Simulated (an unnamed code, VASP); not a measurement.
# H in VASP and in the unnamed code

```
CELL_PARAMETERS angstrom
-1.69153 1.69153 2.05847
1.69153 -1.69153 2.05847
1.69153 1.69153 -2.05847
ATOMIC_POSITIONS crystal
H 0.90986 0.90986 0.00000
H 0.09014 0.09014 0.00000
```

Alike in both runs: task relaxation of cell and atoms; functional LDA; k mesh 8 × 8 × 8; occupations gaussian, width 0.1 eV; no spin polarisation.

|  | VASP | unnamed code |
| --- | --- | --- |
| version | VASP 6.6.1 | unnamed code |
| potentials or method | VASP PAW LDA potentials, release 64 (H_h), cutoff 1230 eV | scalar-relativistic, plane waves, PAW |
| valence electrons in the cell | 2 | 2 |

|  | VASP | unnamed code | unnamed code less VASP |
| --- | --- | --- | --- |
| gap on the k mesh at the Fermi level, each at its own relaxed structure (eV) | 6.82 | 7.28 | +0.455 |
| relaxed volume (Å³/atom) | 7.64 | 7.92 | +0.278 |
| relaxed length of the cell vector where the two differ most in proportion (Å) | 2.744 | 2.804 | +0.0608 |

LDA's correlation is that of Perdew and Zunger in VASP and of Perdew and Wang (1992) in the unnamed code.

Noted on VASP's run: the volume moved by over 15 %.
